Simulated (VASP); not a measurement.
Wanted: the native input for a VASP 6.6.1 run.

```
Task                   : single point
Functional             : PBE
Dispersion             : D3(BJ)
Potentials or basis    : VASP PAW PBE potentials, release 64 (O_h, H_h)
Cutoff                 : 910 eV
k mesh                 : 2 × 3 × 1
Occupations            : gaussian, width 0.1 eV
Spin                   : no spin polarisation
Dipole correction      : yes
Further INCAR settings : ALGO = Normal; EDIFF = 1e-06; NBANDS = 11; NELMDL = -8
```

The structure of OH2 lies in POSCAR:

```
H2O
1.0
    9.2964173513      0.0000000000      0.0000000000
    0.0000000000      6.5735597498      0.0000000000
    0.0000000000      0.0000000000     23.2544086756
O H
1 2
Direct
    0.9447813262     -0.1696174148      0.5750595155
    0.9687295852     -0.2925691572      0.5532582359
    0.8561736594     -0.1235372913      0.5562828799
```

One way to write it, as run:

INCAR

```
  PREC = Accurate
  ENCUT = 910
  EDIFF = 1E-6
  ISMEAR = 0
  SIGMA = 0.1
  LREAL = F
  LASPH = T
  NELM = 120
  ALGO = Normal
  ISIF = 2
  LWAVE = F
  LCHARG = F
  LDIPOL = T
  IDIPOL = 3
  DIPOL = 0.5 0.5 0.562
  GGA = PE
  IVDW = 12
  NBANDS = 11
  GGA_COMPAT = F
  NELMDL = -8
```

KPOINTS

```
regular mesh
0
Gamma
  2 3 1
```

Potentials or basis: VASP PAW PBE potentials, release 64 (O_h, H_h).

Launch:

```sh
$ cat potpaw_PBE.64/O_h/POTCAR potpaw_PBE.64/H_h/POTCAR > POTCAR
$ mpirun -np 1 vasp_std > vasp.out
```

Results of the run:

The largest force is 0.716 eV/Å. The gap between the frontier levels is 5.90 eV. The dispersion energy per atom is -0.003 eV.

Run time: 8.2 min on 1 thread of AMD EPYC 7R13 Processor (Zen 3), with other jobs on the host, peak memory 2.4 GiB.
